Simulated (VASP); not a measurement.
# Sn3Se (Pm-3m) in VASP: single point with PBE

Aim: the single point of Sn3Se with PBE.

Program: VASP 6.6.1. These are calculated values, not measurements. Logs are shortened: lines on timing, memory, paths and dates and some standing lists are left out, and cuts for length are marked.

## Step 1: The cell of the first run

Symmetry: Pm-3m, No. 221, cubic system. Conventional cell: a = 4.764 Å, b = 4.764 Å, c = 4.764 Å, α = 90.00°, β = 90.00°, γ = 90.00°. Within 4.4 Å of Sn (site symmetry 4/mmm) lie 8 Sn at 3.37 Å and 4 Se at 3.37 Å. Se (site symmetry m-3m) has 12 Sn at 3.37 Å within 4.4 Å.

## Step 2: Single point, PBE

Contents of INCAR:

```
  PREC = Accurate
  ENCUT = 500
  EDIFF = 1E-6
  ISMEAR = 0
  SIGMA = 0.1
  LREAL = False
  LASPH = True
  NELM = 120
  ALGO = Normal
  ISIF = 2
  LWAVE = False
  LCHARG = True
  GGA = PE
  LELF = True
  LVHAR = True
  NBANDS = 32
  GGA_COMPAT = False
```

Contents of KPOINTS:

```
Automatic mesh
0
Gamma
  5 5 5
```

Contents of POSCAR:

```
Sn3Se
1.0
    4.7637521073      0.0000000000      0.0000000000
    0.0000000000      4.7637521073      0.0000000000
    0.0000000000      0.0000000000      4.7637521073
Sn Se
3 1
Direct
    0.0000000000      0.5000000000      0.5000000000
    0.5000000000      0.0000000000      0.5000000000
    0.5000000000      0.5000000000      0.0000000000
    0.0000000000      0.0000000000      0.0000000000
```

Potentials or basis: VASP PAW PBE potentials, release 64 (Sn_d, Se).

Run with:

```sh
cat potpaw_PBE.64/Sn_d/POTCAR potpaw_PBE.64/Se/POTCAR > POTCAR
mpirun -np 1 vasp_std > vasp.out
```

OUTCAR:

```text
PREC = Accurate
   ENCUT = 500
   EDIFF = 1E-6
   ISMEAR = 0
   LREAL = False
   LASPH = True
   NELM = 120
   ISIF = 2
   GGA = PE

 ion  position               nearest neighbor table
   1  0.000  0.500  0.500-   2 3.37   3 3.37   3 3.37   2 3.37   2 3.37   3 3.37   3 3.37   2 3.37

   2  0.500  0.000  0.500-   1 3.37   3 3.37   3 3.37   1 3.37   3 3.37   3 3.37   1 3.37   1 3.37

   3  0.500  0.500  0.000-   1 3.37   2 3.37   1 3.37   2 3.37   2 3.37   2 3.37   1 3.37   1 3.37

   4  0.000  0.000  0.000-

  LATTYP: Found a simple cubic cell.
 ALAT       =     4.7637521073

  Lattice vectors:

 A1 = (   4.7637521073,   0.0000000000,   0.0000000000)
 A2 = (   0.0000000000,   4.7637521073,   0.0000000000)
 A3 = (   0.0000000000,   0.0000000000,   4.7637521073)

Analysis of symmetry for initial positions (statically):
=====================================================================
 Subroutine PRICEL returns:
 Original cell was already a primitive cell.

 Routine SETGRP: Setting up the symmetry group for a
 simple cubic supercell.

 Subroutine GETGRP returns: Found 48 space group operations
 (whereof 48 operations were pure point group operations)
 out of a pool of 48 trial point group operations.

The static configuration has the point symmetry O_h .

Analysis of symmetry for dynamics (positions and initial velocities):
=====================================================================
 Subroutine PRICEL returns:
 Original cell was already a primitive cell.

 Routine SETGRP: Setting up the symmetry group for a
 simple cubic supercell.

 Subroutine GETGRP returns: Found 48 space group operations
 (whereof 48 operations were pure point group operations)
 out of a pool of 48 trial point group operations.

The dynamic configuration has the point symmetry O_h .

 Subroutine INISYM returns: Found 48 space group operations
 (whereof 48 operations are pure point group operations),
 and found     1 'primitive' translations

----------------------------------------------------------------------------------------

                                     Primitive cell

  volume of cell :     108.1054

  direct lattice vectors                    reciprocal lattice vectors
     4.763752107  0.000000000  0.000000000     0.209918564  0.000000000  0.000000000
[... 65 lines left out ...]
 SYSTEM =  unknown system
   PREC   = accura    normal or accurate (medium, high low for compatibility)
   ISTART =      0    job   : 0-new  1-cont  2-samecut
   ICHARG =      2    charge: 1-file 2-atom 10-const
   ISPIN  =      1    spin polarized calculation?
   LNONCOLLINEAR =      F non collinear calculations
   LSORBIT =      F    spin-orbit coupling
   LASPH  =      T    aspherical Exc in radial PAW
   ENCUT  =  500.0 eV  36.75 Ry    6.06 a.u.   8.69  8.69  8.69*2*pi/ulx,y,z
   NELM   =    120;   NELMIN=  2; NELMDL= -5     # of ELM steps
   EDIFF  = 0.1E-05   stopping-criterion for ELM
   LREAL  =      F    real-space projection
[... 7 lines left out ...]
   TEBEG  =    0.0;   TEEND  =   0.0 temperature during run
   PSTRESS=    0.0 pullay stress
   NELECT =      48.0000    total number of electrons
   NUPDOWN=      -1.0000    fix difference up-down
   EMIN   =  10.00;   EMAX   =-10.00  energy-range for DOS
   EFERMI =   0.00;   METHOD = LEGACY
   ISMEAR =     0;   SIGMA  =   0.10  broadening in eV -4-tet -1-fermi 0-gaus
   EFERMI_NEDOS =   21; number of points for ismear=-14 and -15
   IALGO  =     38    algorithm
   IMIX   =      4    mixing-type and parameters
     AMIX     =   0.40;   BMIX     =  1.00
     AMIX_MAG =   1.60;   BMIX_MAG =  1.00
  volume/ion in A,a.u.               =      27.03       182.38
  Fermi-wavevector in a.u.,A,eV,Ry     =   1.248934  2.360143 21.222853  1.559836
  Thomas-Fermi vector in A             =   2.382998
   LORBIT       =      0    0 simple, 1 ext, 2 COOP (PROOUT), +10 PAW based schemes
   GGA     = PE    functional components
   LHFCALC =     F    Hartree Fock is set to
   AEXX    =    0.0000 exact exchange contribution
   IVDW    =     0    specifies the selected vdW correction
   LEPSILON=     F    determine dielectric tensor
   LRPA    =     F    only Hartree local field effects (RPA)
 non-spin polarized calculation
 Gauss-broadening in eV      SIGMA  =   0.10
  energy-cutoff  :      500.00
  volume of cell :      108.11
 maximum number of plane-waves:      2777
 NGX is ok and might be reduce to    36

 number of electron      48.0000020 magnetization

 Free energy of the ion-electron system (eV)
  ---------------------------------------------------
  ext. energy  EPLUGINS =         0.00000000
  ---------------------------------------------------
  free energy    TOTEN  =       -14.84584807 eV

  energy without entropy =      -14.83680818  energy(sigma->0) =      -14.84132812

 E-fermi :   7.0530     XC(G=0): -10.1034

 val. band max:        6.9645531556   @ k =   0.4000   0.2000   0.2000
 cond. band min:       7.0621977274   @ k =   0.0000   0.0000   0.0000
 fundamental gap:      0.0976445718
 Fermi energy:         7.0530252084

 k-point     1 :       0.0000    0.0000    0.0000
  band No.  band energies     occupation
      1     -14.7248      2.00000
      2     -14.7248      2.00000
      3     -14.7248      2.00000
      4     -14.7133      2.00000
      5     -14.7133      2.00000
      6     -14.6684      2.00000
[... 339 lines left out ...]
     31      12.7638      0.00000
     32      14.5502      0.00000

------------------------ aborting loop because EDIFF is reached ----------------------------------------

  FORCE on cell =-STRESS in cart. coord.  units (eV):
  Direction    XX          YY          ZZ          XY          YZ          ZX
  --------------------------------------------------------------------------------------
  -------------------------------------------------------------------------------------
  Total       -0.0156834     -0.0156834     -0.0156834      0.0000000      0.0000000      0.0000000
  in kB       -0.2324367     -0.2324367     -0.2324367      0.0000000      0.0000000      0.0000000
  external PRESSURE =      -0.2324367 kB  Pullay stress =       0.0000000 kB

 VOLUME and BASIS-vectors are now :
 -----------------------------------------------------------------------------
  energy-cutoff  :      500.00
  volume of cell :      108.11
      direct lattice vectors                 reciprocal lattice vectors
     4.763752107  0.000000000  0.000000000     0.209918564  0.000000000  0.000000000
     0.000000000  4.763752107  0.000000000     0.000000000  0.209918564  0.000000000
     0.000000000  0.000000000  4.763752107     0.000000000  0.000000000  0.209918564

 POSITION                                       TOTAL-FORCE (eV/Angst)
 -----------------------------------------------------------------------------------
      0.00000      2.38188      2.38188         0.000000      0.000000      0.000000
      2.38188      0.00000      2.38188         0.000000      0.000000      0.000000
      2.38188      2.38188      0.00000         0.000000      0.000000      0.000000
      0.00000      0.00000      0.00000         0.000000      0.000000      0.000000
 -----------------------------------------------------------------------------------
    total drift:                                0.000000      0.000000      0.000000

  FREE ENERGIE OF THE ION-ELECTRON SYSTEM (eV)
  ---------------------------------------------------
  free  energy   TOTEN  =       -14.8458480665 eV

  energy  without entropy=      -14.8368081821  energy(sigma->0) =      -14.84132812
```

OSZICAR:

```text
N       E                     dE             d eps       ncg     rms          rms(c)
DAV:   1     0.446040740269E+03    0.44604E+03   -0.23321E+04   664   0.213E+03
DAV:   2     0.432908762142E+02   -0.40275E+03   -0.39229E+03   640   0.539E+02
DAV:   3    -0.124204889115E+02   -0.55711E+02   -0.53607E+02   752   0.171E+02
DAV:   4    -0.149634507860E+02   -0.25430E+01   -0.25299E+01   720   0.388E+01
DAV:   5    -0.150372120686E+02   -0.73761E-01   -0.73745E-01   808   0.708E+00    0.364E+00
DAV:   6    -0.148594732586E+02    0.17774E+00   -0.24451E-01   832   0.362E+00    0.215E+00
DAV:   7    -0.148487090830E+02    0.10764E-01   -0.93696E-02   840   0.168E+00    0.941E-01
DAV:   8    -0.148458224156E+02    0.28867E-02   -0.98977E-03   848   0.678E-01    0.141E-01
DAV:   9    -0.148458201943E+02    0.22212E-05   -0.21644E-03   744   0.324E-01    0.461E-02
DAV:  10    -0.148458410108E+02   -0.20816E-04   -0.24492E-04   840   0.133E-01    0.194E-02
DAV:  11    -0.148458505193E+02   -0.95085E-05   -0.26134E-05   792   0.404E-02    0.643E-03
DAV:  12    -0.148458479535E+02    0.25658E-05   -0.56001E-06   800   0.265E-02    0.183E-03
DAV:  13    -0.148458480665E+02   -0.11303E-06   -0.43174E-07   464   0.572E-03
   1 F= -.14845848E+02 E0= -.14841328E+02  d E =-.903988E-02
```

It took 32 s on 1 thread of Intel Xeon 8481C, shared host; peak memory 0.2 GiB.

What came out:

- Free energy: -14.8458 eV
- Pressure: 0.0 GPa
- Band gap on the k mesh: zero (bands 24 and 25 overlap by 1.47 eV)

Caveat: spin-orbit coupling is left out, which moves the levels of the heavy elements.

The gap in the log of VASP goes by the Fermi energy; the results here count the filled bands.